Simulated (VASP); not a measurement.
Runs of VASP 6.6.1 on Ga. The structure is that of space group Im-3m (No. 229), or close to it. The cells are those of the table. This isn't the form of Ga at room conditions, which is orthorhombic.

| cell | smearing | gap on the mesh (eV) | pressure (GPa) |
| --- | --- | --- | --- |
| a = 2.580 Å, angles 109.5°, 1 atom | tetrahedron | none | (a) |
| a = 2.749 Å, angles 109.5°, 1 atom | gaussian 0.01 eV | none | 6.5 |
| a = 2.749 Å, angles 109.5°, 1 atom | fermi-dirac 0.05 eV | none | 6.6 |
| a = 2.166 Å, angles 109.5°, 1 atom | fermi-dirac 0.05 eV | none | 347.5 |
| a = 2.667 Å, angles 109.5°, 1 atom | fermi-dirac 0.05 eV | none | (b) |

Alike in all rows: task single point; level LDA; potentials or basis VASP PAW LDA potentials, release 64 (Ga_d); no spin polarisation; k mesh 16 × 16 × 16; cutoff (eV) 500.

**Question.** Fill in the values left out.

**Answer.** (a) 36.4; (b) 17.1.

Caveats: the cell stands under pressure; tetrahedron occupations give inexact forces and stress in metals (at least some runs).

A k mesh can miss the band edges, and the runs leave out spin-orbit coupling on Ga.

A gap of «none» marks levels without a gap at the run's occupations.

Time and hardware: 5 timed runs behind this (LDA single point) took 8.4 to 23 s of wall time each (median 12 s), on one MPI rank of Intel Xeon (Emerald Rapids) or Intel Xeon 8481C. Launch command: `mpirun -np 1 vasp_std > vasp.out`. The hosts were shared, so the times are rough.
